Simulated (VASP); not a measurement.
# LiH (Fm-3m) in VASP: single point with PBE

Aim: the single point of LiH with PBE.

All numbers are computed with VASP 6.6.1; they aren't measurements. Logs are shortened: lines on timing, memory, paths and dates and some standing lists are left out, and cuts for length are marked.

**1. The cell of the first run**

The structure is cubic, space group Fm-3m (No. 225). The conventional cell has a = 4.065 Å, b = 4.065 Å, c = 4.065 Å, α = 90.00°, β = 90.00°, γ = 90.00°. Within 2.7 Å of Li (site symmetry m-3m) lie 6 H at 2.03 Å. H (site symmetry m-3m) has 6 Li at 2.03 Å within 2.7 Å.

**2. Single point, PBE**

File INCAR:

```
PREC = Accurate
ENCUT = 750
EDIFF = 1E-6
ISMEAR = 0
SIGMA = 0.1
LREAL = False
LASPH = True
NELM = 120
ALGO = Normal
ISIF = 2
LWAVE = False
LCHARG = True
GGA = PE
LELF = True
LVHAR = True
NBANDS = 9
GGA_COMPAT = False
```

File KPOINTS:

```
Automatic mesh
0
Gamma
  8 8 8
```

File POSCAR:

```
LiH
1.0
    0.0000000000      2.0325000000      2.0325000000
    2.0325000000      0.0000000000      2.0325000000
    2.0325000000      2.0325000000      0.0000000000
Li H
1 1
Direct
    0.0000000000      0.0000000000      0.0000000000
    0.5000000000      0.5000000000      0.5000000000
```

Potentials or basis: VASP PAW PBE potentials, release 64 (Li_sv, H).

Started as:

```console
$ cat potpaw_PBE.64/Li_sv/POTCAR potpaw_PBE.64/H/POTCAR > POTCAR
$ mpirun -np 1 vasp_std > vasp.out
```

OUTCAR:

```text
PREC = Accurate
   ENCUT = 750
   EDIFF = 1E-6
   ISMEAR = 0
   LREAL = False
   LASPH = True
   NELM = 120
   ISIF = 2
   GGA = PE

 ion  position               nearest neighbor table
   1  0.000  0.000  0.000-
   2  0.500  0.500  0.500-

  LATTYP: Found a face centered cubic cell.
 ALAT       =     4.0650000000

  Lattice vectors:

 A1 = (   0.0000000000,   2.0325000000,   2.0325000000)
 A2 = (   2.0325000000,   0.0000000000,   2.0325000000)
 A3 = (   2.0325000000,   2.0325000000,   0.0000000000)

Analysis of symmetry for initial positions (statically):
=====================================================================
 Subroutine PRICEL returns:
 Original cell was already a primitive cell.

 Routine SETGRP: Setting up the symmetry group for a
 face centered cubic supercell.

 Subroutine GETGRP returns: Found 48 space group operations
 (whereof 48 operations were pure point group operations)
 out of a pool of 48 trial point group operations.

The static configuration has the point symmetry O_h .

Analysis of symmetry for dynamics (positions and initial velocities):
=====================================================================
 Subroutine PRICEL returns:
 Original cell was already a primitive cell.

 Routine SETGRP: Setting up the symmetry group for a
 face centered cubic supercell.

 Subroutine GETGRP returns: Found 48 space group operations
 (whereof 48 operations were pure point group operations)
 out of a pool of 48 trial point group operations.

The dynamic configuration has the point symmetry O_h .

 Subroutine INISYM returns: Found 48 space group operations
 (whereof 48 operations are pure point group operations),
 and found     1 'primitive' translations

----------------------------------------------------------------------------------------

                                     Primitive cell

  volume of cell :      16.7927

  direct lattice vectors                    reciprocal lattice vectors
     0.000000000  2.032500000  2.032500000    -0.246002460  0.246002460  0.246002460
     2.032500000  0.000000000  2.032500000     0.246002460 -0.246002460  0.246002460
     2.032500000  2.032500000  0.000000000     0.246002460  0.246002460 -0.246002460

  length of vectors
     2.874389066  2.874389066  2.874389066     0.426088760  0.426088760  0.426088760

  position of ions in fractional coordinates (direct lattice)
     0.000000000  0.000000000  0.000000000
     0.500000000  0.500000000  0.500000000

  ion indices of the primitive-cell ions
   primitive index   ion index
                 1           1
                 2           2

----------------------------------------------------------------------------------------

 KPOINTS: Automatic mesh

Automatic generation of k-mesh.
 Grid dimensions read from file:
 generate k-points for:    8    8    8

 Generating k-lattice:

  Cartesian coordinates                     Fractional coordinates (reciprocal lattice)
    -0.030750308  0.030750308  0.030750308     0.125000000  0.000000000  0.000000000
     0.030750308 -0.030750308  0.030750308     0.000000000  0.125000000  0.000000000
     0.030750308  0.030750308 -0.030750308     0.000000000  0.000000000  0.125000000

  Length of vectors
     0.053261095  0.053261095  0.053261095

  Shift w.r.t. Gamma in fractional coordinates (k-lattice)
     0.000000000  0.000000000  0.000000000

 Subroutine IBZKPT returns following result:
 ===========================================

 Found     29 irreducible k-points:

 Following reciprocal coordinates:
            Coordinates               Weight
  0.000000  0.000000  0.000000      1.000000
  0.125000  0.000000  0.000000      8.000000
  0.250000  0.000000  0.000000      8.000000
  0.375000  0.000000  0.000000      8.000000
  0.500000  0.000000  0.000000      4.000000
  0.125000  0.125000  0.000000      6.000000
[... 16 lines left out ...]
  0.500000  0.250000  0.125000     48.000000
 -0.375000  0.250000  0.125000     24.000000
 [... further k-points ...]
   k-points           NKPTS =     29   k-points in BZ     NKDIM =     29   number of bands    NBANDS=      9
   number of dos      NEDOS =    301   number of ions     NIONS =      2
   total plane-waves  NPLWV =  21952
   dimension x,y,z NGX =    28 NGY =   28 NGZ =   28
   dimension x,y,z NGXF=    56 NGYF=   56 NGZF=   56
   ions per type =               1   1
   NGX,Y,Z   is equivalent  to a cutoff of  16.19, 16.19, 16.19 a.u.
   NGXF,Y,Z  is equivalent  to a cutoff of  32.39, 32.39, 32.39 a.u.
 SYSTEM =  unknown system
   PREC   = accura    normal or accurate (medium, high low for compatibility)
   ISTART =      0    job   : 0-new  1-cont  2-samecut
   ICHARG =      2    charge: 1-file 2-atom 10-const
   ISPIN  =      1    spin polarized calculation?
   LNONCOLLINEAR =      F non collinear calculations
   LSORBIT =      F    spin-orbit coupling
   LASPH  =      T    aspherical Exc in radial PAW
   ENCUT  =  750.0 eV  55.12 Ry    7.42 a.u.   6.42  6.42  6.42*2*pi/ulx,y,z
   NELM   =    120;   NELMIN=  2; NELMDL= -5     # of ELM steps
   EDIFF  = 0.1E-05   stopping-criterion for ELM
   LREAL  =      F    real-space projection
   EDIFFG = 0.1E-04   stopping-criterion for IOM
   NSW    =      0    number of steps for IOM
   IBRION =     -1    ionic relax: 0-MD 1-quasi-New 2-CG
   NFREE  =      0    steps in history (QN), initial steepest desc. (CG)
   ISIF   =      2    stress and relaxation
   ISYM   =      2    0-nonsym 1-usesym 2-fastsym
   POTIM  = 0.5000    time-step for ionic-motion
   TEBEG  =    0.0;   TEEND  =   0.0 temperature during run
   PSTRESS=    0.0 pullay stress
   NELECT =       4.0000    total number of electrons
   NUPDOWN=      -1.0000    fix difference up-down
   EMIN   =  10.00;   EMAX   =-10.00  energy-range for DOS
   EFERMI =   0.00;   METHOD = LEGACY
   ISMEAR =     0;   SIGMA  =   0.10  broadening in eV -4-tet -1-fermi 0-gaus
   EFERMI_NEDOS =   21; number of points for ismear=-14 and -15
   IALGO  =     38    algorithm
   IMIX   =      4    mixing-type and parameters
     AMIX     =   0.40;   BMIX     =  1.00
     AMIX_MAG =   1.60;   BMIX_MAG =  1.00
  volume/ion in A,a.u.               =       8.40        56.66
  Fermi-wavevector in a.u.,A,eV,Ry     =   1.014817  1.917726 14.012000  1.029853
  Thomas-Fermi vector in A             =   2.148066
   LORBIT       =      0    0 simple, 1 ext, 2 COOP (PROOUT), +10 PAW based schemes
   GGA     = PE    functional components
   LHFCALC =     F    Hartree Fock is set to
   AEXX    =    0.0000 exact exchange contribution
   IVDW    =     0    specifies the selected vdW correction
   LEPSILON=     F    determine dielectric tensor
   LRPA    =     F    only Hartree local field effects (RPA)
 non-spin polarized calculation
 Gauss-broadening in eV      SIGMA  =   0.10
  energy-cutoff  :      750.00
  volume of cell :       16.79
 maximum number of plane-waves:       817
 NGX is ok and might be reduce to    28

 number of electron       3.9999999 magnetization

 Free energy of the ion-electron system (eV)
  ---------------------------------------------------
  ext. energy  EPLUGINS =         0.00000000
  ---------------------------------------------------
  free energy    TOTEN  =        -6.12329650 eV

  energy without entropy =       -6.12329650  energy(sigma->0) =       -6.12329650

 E-fermi :   0.4448     XC(G=0):  -8.3785

 val. band max:       -0.1041050939   @ k =   0.5000   0.5000   0.0000
 cond. band min:       2.9065318679   @ k =   0.5000   0.5000   0.0000
 fundamental gap:      3.0106369618
 Fermi energy:         0.4448037265

 k-point     1 :       0.0000    0.0000    0.0000
  band No.  band energies     occupation
      1     -44.4272      2.00000
      2      -5.3850      2.00000
      3      15.4441      0.00000
      4      17.3647      0.00000
      5      17.3647      0.00000
      6      17.3647      0.00000
      7      22.0041      0.00000
      8      22.0041      0.00000
      9      22.0041      0.00000

 k-point     2 :       0.1250    0.0000    0.0000
  band No.  band energies     occupation
      1     -44.4215      2.00000
      2      -5.1141      2.00000
      3      13.3796      0.00000
      4      16.0162      0.00000
      5      16.8351      0.00000
      6      16.8351      0.00000
      7      21.5419      0.00000
      8      23.1452      0.00000
      9      23.1452      0.00000

 k-point     3 :       0.2500    0.0000    0.0000
  band No.  band energies     occupation
      1     -44.4076      2.00000
      2      -4.3348      2.00000
      3       9.3893      0.00000
      4      14.5530      0.00000
      5      16.1632      0.00000
      6      16.1632      0.00000
      7      21.5485      0.00000
      8      21.5485      0.00000
      9      22.9224      0.00000

 k-point     4 :       0.3750    0.0000    0.0000
  band No.  band energies     occupation
      1     -44.3936      2.00000
      2      -3.2504      2.00000
      3       6.1024      0.00000
      4      13.5541      0.00000
      5      15.9536      0.00000
      6      15.9536      0.00000
      7      19.4258      0.00000
      8      19.4258      0.00000
      9      25.0315      0.00000
[... 205 lines left out ...]
 k-point    22 :       0.3750    0.2500    0.1250
  band No.  band energies     occupation
      1     -44.3974      2.00000
      2      -3.5785      2.00000
      3       9.2226      0.00000
      4      10.0430      0.00000
      5      13.7924      0.00000
      6      17.0938      0.00000
      7      19.5956      0.00000
      8      23.1304      0.00000
      9      26.8100      0.00000

 k-point    23 :       0.5000    0.2500    0.1250
  band No.  band energies     occupation
      1     -44.3863      2.00000
      2      -2.4322      2.00000
      3       6.3337      0.00000
      4       8.8639      0.00000
      5      13.1193      0.00000
      6      16.3060      0.00000
      7      21.7026      0.00000
      8      23.6683      0.00000
      9      26.3022      0.00000

 k-point    24 :      -0.3750    0.2500    0.1250
  band No.  band energies     occupation
      1     -44.3817      2.00000
      2      -1.7320      2.00000
      3       4.9075      0.00000
      4       8.5798      0.00000
      5      12.8669      0.00000
      6      15.9206      0.00000
      7      22.3925      0.00000
      8      25.3699      0.00000
      9      26.5687      0.00000

 [... further k-points ...]

------------------------ aborting loop because EDIFF is reached ----------------------------------------

  FORCE on cell =-STRESS in cart. coord.  units (eV):
  Direction    XX          YY          ZZ          XY          YZ          ZX
  --------------------------------------------------------------------------------------
  -------------------------------------------------------------------------------------
  Total       -0.1708432     -0.1708432     -0.1708432      0.0000000      0.0000000      0.0000000
  in kB      -16.2999611    -16.2999611    -16.2999611      0.0000000      0.0000000      0.0000000
  external PRESSURE =     -16.2999611 kB  Pullay stress =       0.0000000 kB

 VOLUME and BASIS-vectors are now :
 -----------------------------------------------------------------------------
  energy-cutoff  :      750.00
  volume of cell :       16.79
      direct lattice vectors                 reciprocal lattice vectors
     0.000000000  2.032500000  2.032500000    -0.246002460  0.246002460  0.246002460
     2.032500000  0.000000000  2.032500000     0.246002460 -0.246002460  0.246002460
     2.032500000  2.032500000  0.000000000     0.246002460  0.246002460 -0.246002460

 POSITION                                       TOTAL-FORCE (eV/Angst)
 -----------------------------------------------------------------------------------
      0.00000      0.00000      0.00000         0.000000      0.000000      0.000000
      2.03250      2.03250      2.03250        -0.000000     -0.000000     -0.000000
 -----------------------------------------------------------------------------------
    total drift:                                0.000000      0.000000      0.000000

  FREE ENERGIE OF THE ION-ELECTRON SYSTEM (eV)
  ---------------------------------------------------
  free  energy   TOTEN  =        -6.1232965010 eV

  energy  without entropy=       -6.1232965010  energy(sigma->0) =       -6.12329650
```

It took 7.2 s on 1 thread of AMD EPYC 7R13 (Zen 3), shared host; peak memory 0.12 GiB.

Results:

| Property | Result |
| --- | --- |
| Free energy | -6.1233 eV |
| Pressure | -1.6 GPa |
| Band gap on the k mesh | 3.01 eV |

Levels at points of the mesh, in eV from the valence-band top:
```tsv
k point	band 1	band 2	band 3	band 4	band 5	band 6
(0.00, 0.00, 0.00)	-44.32	-5.28	15.55	17.47	17.47	17.47
(0.50, 0.00, 0.00)	-44.28	-2.51	4.81	13.31	16.12	16.12
(0.50, 0.50, 0.00)	-44.27	0.00	3.01	10.61	10.61	13.73
```
